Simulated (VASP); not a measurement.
# Ta2SiO3 (R-3m) in VASP: relaxation of cell and atoms with PBE

Aim: the relaxation of cell and atoms of Ta2SiO3 with PBE.

Program: VASP 6.6.1. These are calculated values, not measurements. Logs are shortened: lines on timing, memory, paths and dates and some standing lists are left out, and cuts for length are marked.

## 1. The cell of the first run

The structure is trigonal, space group R-3m (No. 166). Conventional cell: a = 4.639 Å, b = 4.639 Å, c = 13.457 Å, α = 90.00°, β = 90.00°, γ = 120.00°. Within 3.0 Å of Ta (site symmetry 3m) lie 3 O at 2.27 Å and 3 Si at 2.71 Å and 3 Ta at 2.80 Å. Si (site symmetry -3m) has 6 O at 2.61 Å and 6 Ta at 2.71 Å within 3.4 Å. Within 3.0 Å of O (site symmetry 2/m) lie 2 Ta at 2.27 Å and 4 O at 2.32 Å and 2 Si at 2.61 Å.

The cell was generated, and may not be a known phase.

## 2. Relaxation of cell and atoms, PBE

Contents of INCAR:

```
SYSTEM = Ta2SiO3
  PREC = Accurate
  ENCUT = 600
  EDIFF = 1E-7
  ISMEAR = 0
  SIGMA = 0.15
  LREAL = .False.
  LASPH = .True.
  NELM = 120
  ALGO = Normal
  ISIF = 3
  LWAVE = .False.
  LCHARG = .False.
  GGA = PE
  IBRION = 2
  NSW = 36
  EDIFFG = -0.08
  GGA_COMPAT = .False.
  NELMIN = 4
```

Contents of KPOINTS:

```
Automatic mesh
0
Gamma
  3 3 3
  0 0 0
```

Contents of POSCAR:

```
Ta2SiO3
1.0
    2.3197192200      1.3392905200      4.4858146300
   -2.3197192200      1.3392905200      4.4858146300
    0.0000000000     -2.6785810400      4.4858146300
Ta Si O
2 1 3
Direct
    0.8026371300      0.8026371300      0.8026371300
    0.1973628700      0.1973628700      0.1973628700
    0.5000000000      0.5000000000      0.5000000000
    0.5000000000      0.5000000000      0.0000000000
    0.0000000000      0.5000000000      0.5000000000
    0.5000000000      0.0000000000      0.5000000000
```

Potentials or basis: VASP PAW PBE potentials, release 64 (Ta_pv, Si, O).

Command:

```sh
> cat potpaw_PBE.64/Ta_pv/POTCAR potpaw_PBE.64/Si/POTCAR potpaw_PBE.64/O/POTCAR > POTCAR
> mpirun -np 1 vasp_std > vasp.out
```

OUTCAR:

```text
SYSTEM = Ta2SiO3
   PREC = Accurate
   ENCUT = 600
   EDIFF = 1E-7
   ISMEAR = 0
   LREAL = .False.
   LASPH = .True.
   NELM = 120
   ISIF = 3
   GGA = PE
   IBRION = 2
   NSW = 36
   EDIFFG = -0.08
   NELMIN = 4

 ion  position               nearest neighbor table
   1  0.803  0.803  0.803-   5 2.27   6 2.27   4 2.27   3 2.71   3 2.71   3 2.71   2 2.80   2 2.80
                             2 2.80
   2  0.197  0.197  0.197-   5 2.27   6 2.27   4 2.27   3 2.71   3 2.71   3 2.71   1 2.80   1 2.80
                             1 2.80
   3  0.500  0.500  0.500-   2 2.71   2 2.71   1 2.71   1 2.71   2 2.71   1 2.71
   4  0.500  0.500  0.000-   1 2.27   2 2.27
   5  0.000  0.500  0.500-   1 2.27   2 2.27
   6  0.500  0.000  0.500-   1 2.27   2 2.27

  LATTYP: Found a trigonal (rhomboedric) cell.
 ALAT       =     5.2246846078
 COS(alpha) =     0.6057418489

  Lattice vectors:

 A1 = (   2.3197192200,   1.3392905200,   4.4858146300)
 A2 = (  -2.3197192200,   1.3392905200,   4.4858146300)
 A3 = (   0.0000000000,  -2.6785810400,   4.4858146300)

Analysis of symmetry for initial positions (statically):
=====================================================================
 Subroutine PRICEL returns:
 Original cell was already a primitive cell.

 Routine SETGRP: Setting up the symmetry group for a
 trigonal (rhombohedral) supercell.

 Subroutine GETGRP returns: Found 12 space group operations
 (whereof 12 operations were pure point group operations)
 out of a pool of 12 trial point group operations.

The static configuration has the point symmetry D_3d.

Analysis of symmetry for dynamics (positions and initial velocities):
=====================================================================
 Subroutine PRICEL returns:
 Original cell was already a primitive cell.

 Routine SETGRP: Setting up the symmetry group for a
 trigonal (rhombohedral) supercell.

 Subroutine GETGRP returns: Found 12 space group operations
 (whereof 12 operations were pure point group operations)
 out of a pool of 12 trial point group operations.

The dynamic configuration has the point symmetry D_3d.

 Subroutine INISYM returns: Found 12 space group operations
 (whereof 12 operations are pure point group operations),
 and found     1 'primitive' translations

----------------------------------------------------------------------------------------

                                     Primitive cell

  volume of cell :      83.6186

  direct lattice vectors                    reciprocal lattice vectors
     2.319719220  1.339290520  4.485814630     0.215543328  0.124443998  0.074308317
    -2.319719220  1.339290520  4.485814630    -0.215543328  0.124443998  0.074308317
     0.000000000 -2.678581040  4.485814630     0.000000000 -0.248887996  0.074308317

  length of vectors
     5.224684608  5.224684608  5.224684611     0.259744029  0.259744029  0.259744029

  position of ions in fractional coordinates (direct lattice)
     0.802637130  0.802637130  0.802637130
     0.197362870  0.197362870  0.197362870
     0.500000000  0.500000000  0.500000000
     0.500000000  0.500000000  0.000000000
     0.000000000  0.500000000  0.500000000
     0.500000000  0.000000000  0.500000000

  ion indices of the primitive-cell ions
   primitive index   ion index
                 1           1
                 2           2
                 3           3
                 4           4
                 5           5
                 6           6

----------------------------------------------------------------------------------------

 KPOINTS: Automatic mesh

Automatic generation of k-mesh.
 Grid dimensions read from file:
 generate k-points for:    3    3    3

 Generating k-lattice:

  Cartesian coordinates                     Fractional coordinates (reciprocal lattice)
     0.071847776  0.041481333  0.024769439     0.333333333  0.000000000  0.000000000
    -0.071847776  0.041481333  0.024769439     0.000000000  0.333333333  0.000000000
     0.000000000 -0.082962665  0.024769439     0.000000000  0.000000000  0.333333333

  Length of vectors
     0.086581343  0.086581343  0.086581343

  Shift w.r.t. Gamma in fractional coordinates (k-lattice)
     0.000000000  0.000000000  0.000000000

 Subroutine IBZKPT returns following result:
 ===========================================

 Found      6 irreducible k-points:

 Following reciprocal coordinates:
            Coordinates               Weight
  0.000000  0.000000  0.000000      1.000000
  0.333333  0.000000  0.000000      6.000000
  0.333333  0.333333  0.000000      6.000000
 -0.333333  0.333333  0.000000      6.000000
  0.333333  0.333333  0.333333      2.000000
 -0.333333  0.333333  0.333333      6.000000
   k-points           NKPTS =      6   k-points in BZ     NKDIM =      6   number of bands    NBANDS=     26
   number of dos      NEDOS =    301   number of ions     NIONS =      6
   total plane-waves  NPLWV =  74088
   dimension x,y,z NGX =    42 NGY =   42 NGZ =   42
   dimension x,y,z NGXF=    84 NGYF=   84 NGZF=   84
   ions per type =               2   1   3
   NGX,Y,Z   is equivalent  to a cutoff of  13.36, 13.36, 13.36 a.u.
   NGXF,Y,Z  is equivalent  to a cutoff of  26.73, 26.73, 26.73 a.u.
 SYSTEM =  Ta2SiO3
   PREC   = accura    normal or accurate (medium, high low for compatibility)
   ISTART =      0    job   : 0-new  1-cont  2-samecut
   ICHARG =      2    charge: 1-file 2-atom 10-const
   ISPIN  =      1    spin polarized calculation?
   LNONCOLLINEAR =      F non collinear calculations
   LSORBIT =      F    spin-orbit coupling
   LASPH  =      T    aspherical Exc in radial PAW
   ENCUT  =  600.0 eV  44.10 Ry    6.64 a.u.  10.43 10.43 10.43*2*pi/ulx,y,z
   NELM   =    120;   NELMIN=  4; NELMDL= -5     # of ELM steps
   EDIFF  = 0.1E-06   stopping-criterion for ELM
   LREAL  =      F    real-space projection
   EDIFFG = -.8E-01   stopping-criterion for IOM
   NSW    =     36    number of steps for IOM
   IBRION =      2    ionic relax: 0-MD 1-quasi-New 2-CG
   NFREE  =      1    steps in history (QN), initial steepest desc. (CG)
   ISIF   =      3    stress and relaxation
   ISYM   =      2    0-nonsym 1-usesym 2-fastsym
   POTIM  = 0.5000    time-step for ionic-motion
   TEBEG  =    0.0;   TEEND  =   0.0 temperature during run
   PSTRESS=    0.0 pullay stress
   NELECT =      44.0000    total number of electrons
   NUPDOWN=      -1.0000    fix difference up-down
   EMIN   =  10.00;   EMAX   =-10.00  energy-range for DOS
   EFERMI =   0.00;   METHOD = LEGACY
   ISMEAR =     0;   SIGMA  =   0.15  broadening in eV -4-tet -1-fermi 0-gaus
   EFERMI_NEDOS =   21; number of points for ismear=-14 and -15
   IALGO  =     38    algorithm
   IMIX   =      4    mixing-type and parameters
     AMIX     =   0.40;   BMIX     =  1.00
     AMIX_MAG =   1.60;   BMIX_MAG =  1.00
  volume/ion in A,a.u.               =      13.94        94.05
  Fermi-wavevector in a.u.,A,eV,Ry     =   1.321675  2.497604 23.767007  1.746826
  Thomas-Fermi vector in A             =   2.451412
   LORBIT       =      0    0 simple, 1 ext, 2 COOP (PROOUT), +10 PAW based schemes
   GGA     = PE    functional components
   LHFCALC =     F    Hartree Fock is set to
   AEXX    =    0.0000 exact exchange contribution
   IVDW    =     0    specifies the selected vdW correction
   LEPSILON=     F    determine dielectric tensor
   LRPA    =     F    only Hartree local field effects (RPA)
 conjugate gradient relaxation of ions
 non-spin polarized calculation
 Gauss-broadening in eV      SIGMA  =   0.15
  energy-cutoff  :      600.00
  volume of cell :       83.62
 maximum number of plane-waves:      2831
 NGX is ok and might be reduce to    42

--------------------------------------- Ionic step        1  -------------------------------------------

 number of electron      43.9999996 magnetization

 Free energy of the ion-electron system (eV)
  ---------------------------------------------------
  ext. energy  EPLUGINS =         0.00000000
  ---------------------------------------------------
  free energy    TOTEN  =       -44.73922636 eV

  energy without entropy =      -44.67433246  energy(sigma->0) =      -44.70677941

------------------------ aborting loop because EDIFF is reached ----------------------------------------

  FORCE on cell =-STRESS in cart. coord.  units (eV):
  Direction    XX          YY          ZZ          XY          YZ          ZX
  --------------------------------------------------------------------------------------
  -------------------------------------------------------------------------------------
  Total        3.8919012      3.8919012    -19.8525561      0.0000000     -0.0000000     -0.0000000
  in kB       74.5709362     74.5709367   -380.3857371      0.0000000     -0.0000000     -0.0000000
  external PRESSURE =     -77.0812881 kB  Pullay stress =       0.0000000 kB
[... 101 lines left out ...]
  FREE ENERGIE OF THE ION-ELECTRON SYSTEM (eV)
  ---------------------------------------------------
  free  energy   TOTEN  =       -48.8121253038 eV

  energy  without entropy=      -48.7510015702  energy(sigma->0) =      -48.78156344

 E-fermi :   4.5408     XC(G=0): -10.4470

 val. band max:        4.4649935469   @ k =  -0.3333   0.3333   0.3333
 cond. band min:       4.7129665794   @ k =   0.3333   0.3333   0.0000
 fundamental gap:      0.2479730325
 Fermi energy:         4.5408102669

 k-point     1 :       0.0000    0.0000    0.0000
  band No.  band energies     occupation
      1     -31.6678      2.00000
      2     -31.6004      2.00000
      3     -31.6004      2.00000
      4     -31.5083      2.00000
      5     -31.4974      2.00000
      6     -31.4974      2.00000
[... 163 lines left out ...]
     25       5.9697      0.00000
     26       6.4797      0.00000

[... ionic steps 4 to 14 ...]

--------------------------------------- Ionic step       15  -------------------------------------------

 number of electron      43.9999999 magnetization

------------------------ aborting loop because EDIFF is reached ----------------------------------------

  FORCE on cell =-STRESS in cart. coord.  units (eV):
  Direction    XX          YY          ZZ          XY          YZ          ZX
  --------------------------------------------------------------------------------------
  -------------------------------------------------------------------------------------
  Total        0.0259691      0.0259691      0.2941773      0.0000000      0.0000000      0.0000000
  in kB        0.4383081      0.4383081      4.9651409      0.0000000      0.0000000      0.0000000
  external PRESSURE =       1.9472524 kB  Pullay stress =       0.0000000 kB
[... 65 lines left out ...]
  energy  without entropy=      -50.4927240729  energy(sigma->0) =      -50.50449226

--------------------------------------- Ionic step       17  -------------------------------------------

 number of electron      43.9999998 magnetization

 Free energy of the ion-electron system (eV)
  ---------------------------------------------------
  ext. energy  EPLUGINS =         0.00000000
  ---------------------------------------------------
  free energy    TOTEN  =       -50.51684464 eV

  energy without entropy =      -50.49339789  energy(sigma->0) =      -50.50512126

 E-fermi :   4.5161     XC(G=0): -10.3937

 val. band max:        4.4415567805   @ k =  -0.3333   0.3333   0.3333
 cond. band min:       4.6875803781   @ k =   0.3333   0.3333   0.0000
 fundamental gap:      0.2460235977
 Fermi energy:         4.5161053856

 k-point     1 :       0.0000    0.0000    0.0000
  band No.  band energies     occupation
      1     -31.7522      2.00000
      2     -31.6901      2.00000
      3     -31.6901      2.00000
      4     -31.5961      2.00000
      5     -31.5882      2.00000
      6     -31.5882      2.00000
[... 196 lines left out ...]
  FREE ENERGIE OF THE ION-ELECTRON SYSTEM (eV)
  ---------------------------------------------------
  free  energy   TOTEN  =       -50.5168446372 eV

  energy  without entropy=      -50.4933978898  energy(sigma->0) =      -50.50512126

 reached required accuracy - stopping structural energy minimisation
```

Run time: 9.3 min. Hardware: 1 thread of Intel Xeon (Emerald Rapids), shared host; peak memory 0.28 GiB.

What came out:

* Free energy: -50.5168 eV
* Relaxed volume: 15.87 Å³/atom
* Relaxed cell: a = 5.403 Å, b = 5.403 Å, c = 5.403 Å, α = 53.76°, β = 53.76°, γ = 53.76°
* Space group after relaxing (to 0.1 Å): R-3m (No. 166)
* Energy gained by relaxing: 962.9 meV/atom
* Ionic steps: 17
* Pressure after relaxing: 0.0 GPa
* Largest force after relaxing: 0.059 eV/Å
* Band gap on the k mesh: zero (bands 22 and 23 overlap by 0.63 eV)

Forces on the atoms (eV/Å):
```
Ta   0.000  0.000 -0.059
Ta   0.000  0.000  0.059
Si   0.000  0.000  0.000
O    0.000  0.000  0.000
O    0.000  0.000  0.000
O    0.000  0.000  0.000
```

Stress tensor (GPa, compression positive):
```
-0.21  0.00  0.00
 0.00 -0.21  0.00
 0.00  0.00  0.40
```

Step by step:
```tsv
step	energy change (eV)	largest force (eV/Å)	pressure (GPa)	volume (Å³)
1	0.0000	6.4605	-7.71	83.62
2	-3.6492	1.8317	32.81	74.74
3	-4.0729	2.2636	15.62	76.61
4	-4.0762	1.9109	17.32	76.39
5	-4.9827	0.0146	2.10	89.94
6	-4.9830	0.0612	2.34	89.58
7	-5.3815	2.2840	-7.58	95.11
8	-5.3858	2.4854	-8.39	95.64
9	-5.6557	1.6401	-4.82	95.04
10	-5.7637	0.6826	-1.00	94.45
11	-5.7706	0.3125	0.48	94.23
12	-5.7706	0.3674	0.26	94.26
13	-5.7749	0.1233	0.65	94.39
14	-5.7754	0.0037	0.87	94.46
15	-5.7769	0.0838	0.19	94.93
16	-5.7770	0.1191	-0.07	95.12
17	-5.7776	0.0589	-0.01	95.24
```

Final structure:
```
CELL_PARAMETERS angstrom
2.44265 1.41027 4.60781
-2.44265 1.41027 4.60781
0.00000 -2.82053 4.60781
ATOMIC_POSITIONS crystal
Ta 0.75905 0.75905 0.75905
Ta 0.24095 0.24095 0.24095
Si 0.50000 0.50000 0.50000
O 0.50000 0.50000 0.00000
O 0.00000 0.50000 0.50000
O 0.50000 0.00000 0.50000
```

Levels at points of the mesh, in eV from the Fermi level:
```csv
k point,band 19,band 20,band 21,band 22,band 23,band 24,band 25,band 26
"(0.00, 0.00, 0.00)",-2.35,-0.49,-0.49,-0.46,-0.46,0.29,0.47,0.47
```

Caveat: the k points lie up to 0.52 Å⁻¹ apart in the final cell, too coarse for converged energies and pressures of a metal; spin-orbit coupling is left out, which moves the levels of the heavy elements; the relaxation stopped at a loose force limit of 0.08 eV/Å, so its end isn't a converged minimum.

The gap in the log of VASP goes by the Fermi energy; the results here count the filled bands.